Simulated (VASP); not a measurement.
# MnO (Fm-3m) in VASP: single point with r2SCAN

Aim: the single point of MnO with r2SCAN.

Everything below comes from runs of VASP 6.6.1. Logs are shortened: lines on timing, memory, paths and dates and some standing lists are left out, and cuts for length are marked.

## (1) The cell of the first run

Symmetry: Fm-3m, No. 225, cubic system. The conventional cell has a = 4.533 Å, b = 4.533 Å, c = 4.533 Å, α = 90.00°, β = 90.00°, γ = 90.00°. Within 3.0 Å of Mn (site symmetry m-3m) lie 6 O at 2.27 Å. Within 3.0 Å of O (site symmetry m-3m) lie 6 Mn at 2.27 Å.

## (2) Single point, r2SCAN

POSCAR

```
MnO
1.0
    4.5334513900      2.2667256900      2.2667256900
    2.2667256900      4.5334513900      2.2667256900
    2.2667256900      2.2667256900      4.5334513900
Mn O
2 2
Direct
    0.0000000000      0.0000000000      0.0000000000
    0.5000000000      0.5000000000      0.5000000000
    0.2500000000      0.2500000000      0.2500000000
    0.7500000000      0.7500000000      0.7500000000
```

INCAR.step1

```
PREC = Accurate
ENCUT = 660
ISMEAR = -1
SIGMA = 0.1
LREAL = False
LASPH = True
NELM = 120
NBANDS = 27
GGA = PE
ALGO = Normal
EDIFF = 1E-5
LWAVE = True
LCHARG = False
GGA_COMPAT = False
```

INCAR.step2

```
PREC = Accurate
ENCUT = 660
EDIFF = 1E-6
ISMEAR = -1
SIGMA = 0.1
LREAL = False
LASPH = True
NELM = 120
ALGO = Normal
ISIF = 2
LWAVE = False
LCHARG = False
METAGGA = R2SCAN
LMIXTAU = True
NBANDS = 27
ISTART = 1
GGA_COMPAT = False
```

KPOINTS

```
regular mesh
0
Gamma
  7 7 7
```

Potentials or basis: VASP PAW PBE potentials, release 64 (Mn_pv, O).

Command:

```
$ cat potpaw_PBE.64/Mn_pv/POTCAR potpaw_PBE.64/O/POTCAR > POTCAR
$ cp INCAR.step1 INCAR
$ mpirun -np 1 vasp_std > vasp.out
$ cp INCAR.step2 INCAR
$ mpirun -np 1 vasp_std > vasp.out
```

OUTCAR:

```text
PREC = Accurate
   ENCUT = 660
   EDIFF = 1E-6
   ISMEAR = -1
   LREAL = False
   LASPH = True
   NELM = 120
   ISIF = 2
   METAGGA = R2SCAN
   ISTART = 1

 ion  position               nearest neighbor table
   1  0.000  0.000  0.000-   4 2.27   4 2.27   4 2.27   3 2.27   3 2.27   3 2.27
   2  0.500  0.500  0.500-   3 2.27   3 2.27   3 2.27   4 2.27   4 2.27   4 2.27
   3  0.250  0.250  0.250-   1 2.27   1 2.27   1 2.27   2 2.27   2 2.27   2 2.27
   4  0.750  0.750  0.750-   2 2.27   2 2.27   2 2.27   1 2.27   1 2.27   1 2.27

  LATTYP: Found a trigonal (rhomboedric) cell.
 ALAT       =     5.5523213355
 COS(alpha) =     0.8333333324

  Lattice vectors:

 A1 = (   4.5334513900,   2.2667256900,   2.2667256900)
 A2 = (   2.2667256900,   4.5334513900,   2.2667256900)
 A3 = (   2.2667256900,   2.2667256900,   4.5334513900)

Analysis of symmetry for initial positions (statically):
=====================================================================
 Subroutine PRICEL returns following result:

  LATTYP: Found a face centered cubic cell.
 ALAT       =     4.5334514000

  Lattice vectors:

 A1 = (   0.0000000000,  -2.2667257000,   2.2667257000)
 A2 = (  -2.2667257000,   0.0000000000,   2.2667257000)
 A3 = (  -2.2667256950,  -2.2667256950,   0.0000000050)

   2 primitive cells build up your supercell.

 Routine SETGRP: Setting up the symmetry group for a
 trigonal (rhombohedral) supercell.

 Subroutine GETGRP returns: Found 12 space group operations
 (whereof 12 operations were pure point group operations)
 out of a pool of 12 trial point group operations.

The static configuration has the point symmetry D_3d.

Analysis of symmetry for dynamics (positions and initial velocities):
=====================================================================
 Subroutine PRICEL returns following result:

  LATTYP: Found a face centered cubic cell.
 ALAT       =     4.5334514000

  Lattice vectors:

 A1 = (   0.0000000000,  -2.2667257000,   2.2667257000)
 A2 = (  -2.2667257000,   0.0000000000,   2.2667257000)
 A3 = (  -2.2667256950,  -2.2667256950,   0.0000000050)

   2 primitive cells build up your supercell.

 Routine SETGRP: Setting up the symmetry group for a
 trigonal (rhombohedral) supercell.

 Subroutine GETGRP returns: Found 12 space group operations
 (whereof 12 operations were pure point group operations)
 out of a pool of 12 trial point group operations.

The dynamic configuration has the point symmetry D_3d.

 Subroutine INISYM returns: Found 12 space group operations
 (whereof 12 operations are pure point group operations),
 and found     2 'primitive' translations

----------------------------------------------------------------------------------------

                                     Primitive cell

  volume of cell :      23.2931

  direct lattice vectors                    reciprocal lattice vectors
     0.000000000 -2.266725700  2.266725700     0.220582491 -0.220582490  0.220582491
    -2.266725700  0.000000000  2.266725700    -0.220582490  0.220582491  0.220582491
    -2.266725695 -2.266725695  0.000000005    -0.220582491 -0.220582491 -0.220582491

  length of vectors
     3.205634227  3.205634227  3.205634220     0.382060081  0.382060081  0.382060082

  position of ions in fractional coordinates (direct lattice)
     0.000000000  0.000000000  0.000000000
     0.500000000  0.500000000  0.500000000

  ion indices of the primitive-cell ions
   primitive index   ion index
                 1           1
                 2           3

----------------------------------------------------------------------------------------

 KPOINTS: regular mesh

Automatic generation of k-mesh.
 Grid dimensions read from file:
 generate k-points for:    7    7    7

 Generating k-lattice:

  Cartesian coordinates                     Fractional coordinates (reciprocal lattice)
     0.047267677 -0.015755892 -0.015755892     0.142857143  0.000000000  0.000000000
    -0.015755892  0.047267677 -0.015755892     0.000000000  0.142857143  0.000000000
    -0.015755892 -0.015755892  0.047267677     0.000000000  0.000000000  0.142857143

  Length of vectors
     0.052256383  0.052256383  0.052256383

  Shift w.r.t. Gamma in fractional coordinates (k-lattice)
     0.000000000  0.000000000  0.000000000

 Subroutine IBZKPT returns following result:
 ===========================================

 Found     44 irreducible k-points:

 Following reciprocal coordinates:
            Coordinates               Weight
  0.000000  0.000000  0.000000      1.000000
  0.142857  0.000000  0.000000      6.000000
  0.285714  0.000000  0.000000      6.000000
  0.428571  0.000000  0.000000      6.000000
  0.142857  0.142857 -0.000000      6.000000
  0.285714  0.142857  0.000000     12.000000
[... 16 lines left out ...]
  0.285714  0.285714  0.142857      6.000000
  0.428571  0.285714  0.142857     12.000000
 [... further k-points ...]
   k-points           NKPTS =     44   k-points in BZ     NKDIM =     44   number of bands    NBANDS=     27
   number of dos      NEDOS =    301   number of ions     NIONS =      4
   total plane-waves  NPLWV = 110592
   dimension x,y,z NGX =    48 NGY =   48 NGZ =   48
   dimension x,y,z NGXF=    96 NGYF=   96 NGZF=   96
   ions per type =               2   2
   NGX,Y,Z   is equivalent  to a cutoff of  14.37, 14.37, 14.37 a.u.
   NGXF,Y,Z  is equivalent  to a cutoff of  28.74, 28.74, 28.74 a.u.
 SYSTEM =  unknown system
   PREC   = accura    normal or accurate (medium, high low for compatibility)
   ISTART =      1    job   : 0-new  1-cont  2-samecut
   ICHARG =      0    charge: 1-file 2-atom 10-const
   ISPIN  =      1    spin polarized calculation?
   LNONCOLLINEAR =      F non collinear calculations
   LSORBIT =      F    spin-orbit coupling
   LASPH  =      T    aspherical Exc in radial PAW
   ENCUT  =  660.0 eV  48.51 Ry    6.96 a.u.  11.63 11.63 11.63*2*pi/ulx,y,z
   NELM   =    120;   NELMIN=  2; NELMDL=  0     # of ELM steps
   EDIFF  = 0.1E-05   stopping-criterion for ELM
   LREAL  =      F    real-space projection
   EDIFFG = 0.1E-04   stopping-criterion for IOM
   NSW    =      0    number of steps for IOM
   IBRION =     -1    ionic relax: 0-MD 1-quasi-New 2-CG
   NFREE  =      0    steps in history (QN), initial steepest desc. (CG)
   ISIF   =      2    stress and relaxation
   ISYM   =      2    0-nonsym 1-usesym 2-fastsym
   POTIM  = 0.5000    time-step for ionic-motion
   TEBEG  =    0.0;   TEEND  =   0.0 temperature during run
   PSTRESS=    0.0 pullay stress
   NELECT =      38.0000    total number of electrons
   NUPDOWN=      -1.0000    fix difference up-down
   EMIN   =  10.00;   EMAX   =-10.00  energy-range for DOS
   EFERMI =   0.00;   METHOD = LEGACY
   ISMEAR =    -1;   SIGMA  =   0.10  broadening in eV -4-tet -1-fermi 0-gaus
   EFERMI_NEDOS =   21; number of points for ismear=-14 and -15
   IALGO  =     38    algorithm
   IMIX   =      4    mixing-type and parameters
     AMIX     =   0.40;   BMIX     =  1.00
     AMIX_MAG =   1.60;   BMIX_MAG =  1.00
  volume/ion in A,a.u.               =      11.65        78.59
  Fermi-wavevector in a.u.,A,eV,Ry     =   1.529621  2.890564 31.834085  2.339739
  Thomas-Fermi vector in A             =   2.637216
   LORBIT       =      0    0 simple, 1 ext, 2 COOP (PROOUT), +10 PAW based schemes
   METAGGA = R2SCAN    functional components
   LHFCALC =     F    Hartree Fock is set to
   AEXX    =    0.0000 exact exchange contribution
   IVDW    =     0    specifies the selected vdW correction
   LEPSILON=     F    determine dielectric tensor
   LRPA    =     F    only Hartree local field effects (RPA)
 non-spin polarized calculation
  energy-cutoff  :      660.00
  volume of cell :       46.59
 maximum number of plane-waves:      1813
   NGX = 23   NGY = 23   NGZ = 23

 number of electron      38.0000000 magnetization

 Free energy of the ion-electron system (eV)
  ---------------------------------------------------
  ext. energy  EPLUGINS =         0.00000000
  ---------------------------------------------------
  free energy    TOTEN  =       -42.00210440 eV

  energy without entropy =      -41.63716966  energy(sigma->0) =      -41.81963703

 E-fermi :   6.0161     XC(G=0): -12.2951

 val. band max:        6.0108405768   @ k =  -0.2857   0.4286   0.1429
 cond. band min:       6.0185680947   @ k =  -0.4286   0.4286   0.0000
 fundamental gap:      0.0077275179
 Fermi energy:         6.0160670474

 k-point     1 :       0.0000    0.0000    0.0000
  band No.  band energies     occupation
      1     -43.5305      2.00000
      2     -43.4852      2.00000
      3     -43.4838      2.00000
      4     -43.4787      2.00000
      5     -43.4785      2.00000
      6     -43.4765      2.00000
[... 19 lines left out ...]
     26      11.0576      0.00000
     27      14.9994      0.00000

 k-point     2 :       0.1429    0.0000    0.0000
  band No.  band energies     occupation
      1     -43.5267      2.00000
      2     -43.4918      2.00000
      3     -43.4862      2.00000
      4     -43.4856      2.00000
      5     -43.4805      2.00000
      6     -43.4786      2.00000
[... 19 lines left out ...]
     26      12.1003      0.00000
     27      14.8988      0.00000

 k-point     3 :       0.2857    0.0000    0.0000
  band No.  band energies     occupation
      1     -43.5167      2.00000
      2     -43.5072      2.00000
      3     -43.5038      2.00000
      4     -43.4888      2.00000
      5     -43.4853      2.00000
      6     -43.4835      2.00000
[... 19 lines left out ...]
     26      13.9648      0.00000
     27      14.8234      0.00000

 k-point     4 :       0.4286    0.0000    0.0000
  band No.  band energies     occupation
      1     -43.5193      2.00000
      2     -43.5182      2.00000
      3     -43.5041      2.00000
      4     -43.4927      2.00000
      5     -43.4907      2.00000
      6     -43.4890      2.00000
[... 19 lines left out ...]
     26      13.7532      0.00000
     27      14.8781      0.00000
[... 516 lines left out ...]
      4     -43.4907      2.00000
      5     -43.4832      2.00000
      6     -43.4816      2.00000
[... 19 lines left out ...]
     26      13.7532      0.00000
     27      14.8780      0.00000

 k-point    23 :       0.2857    0.2857    0.1429
  band No.  band energies     occupation
      1     -43.5211      2.00000
      2     -43.4925      2.00000
      3     -43.4878      2.00000
      4     -43.4876      2.00000
      5     -43.4805      2.00000
      6     -43.4797      2.00000
[... 19 lines left out ...]
     26      11.5992      0.00000
     27      15.5983      0.00000

 k-point    24 :       0.4286    0.2857    0.1429
  band No.  band energies     occupation
      1     -43.5161      2.00000
      2     -43.5038      2.00000
      3     -43.4983      2.00000
      4     -43.4883      2.00000
      5     -43.4853      2.00000
      6     -43.4835      2.00000
[... 19 lines left out ...]
     26      12.4078      0.00000
     27      16.0727      0.00000

 [... further k-points ...]
[... 5 lines left out ...]
  --------------------------------------------------------------------------------------
  -------------------------------------------------------------------------------------
  Total      -11.4998723    -11.4998723    -11.4998723     -0.0032490     -0.0032490     -0.0032490
  in kB     -395.5001975   -395.5001975   -395.5001975     -0.1117396     -0.1117396     -0.1117396
  external PRESSURE =    -395.5001975 kB  Pullay stress =       0.0000000 kB

 VOLUME and BASIS-vectors are now :
 -----------------------------------------------------------------------------
  energy-cutoff  :      660.00
  volume of cell :       46.59
      direct lattice vectors                 reciprocal lattice vectors
     4.533451390  2.266725690  2.266725690     0.330873736 -0.110291245 -0.110291245
     2.266725690  4.533451390  2.266725690    -0.110291245  0.330873736 -0.110291245
     2.266725690  2.266725690  4.533451390    -0.110291245 -0.110291245  0.330873736

 POSITION                                       TOTAL-FORCE (eV/Angst)
 -----------------------------------------------------------------------------------
      0.00000      0.00000      0.00000         0.000000     -0.000000     -0.000000
      4.53345      4.53345      4.53345        -0.000000     -0.000000      0.000000
      2.26673      2.26673      2.26673        -0.000000      0.000000     -0.000000
      6.80018      6.80018      6.80018        -0.000000      0.000000      0.000000
 -----------------------------------------------------------------------------------
    total drift:                                0.000000     -0.000000     -0.000000

  FREE ENERGIE OF THE ION-ELECTRON SYSTEM (eV)
  ---------------------------------------------------
  free  energy   TOTEN  =       -42.0021043997 eV

  energy  without entropy=      -41.6371696578  energy(sigma->0) =      -41.81963703
```

Run time: 12 min. Hardware: 1 thread of Intel Xeon 8481C, shared host; peak memory 0.39 GiB.

Results:

- Free energy: -42.0021 eV
- Pressure: -39.6 GPa
- Band gap on the k mesh: zero (bands 19 and 20 overlap by 0.57 eV)

Levels at points of the mesh, in eV from the Fermi level:
```csv
k point,band 16,band 17,band 18,band 19,band 20,band 21,band 22,band 23,band 24,band 25
"(0.00, 0.00, 0.00)",-1.09,-1.09,-0.21,-0.21,-0.03,0.33,0.33,0.85,2.41,2.41
```

Caveat: the cell stands under tension; the PAW data sets were made with another functional, which shifts forces and pressure a little; the run has no spin polarisation; semilocal functionals often make such compounds metallic where correlation or magnetic order opens a gap, which also shifts bond lengths.
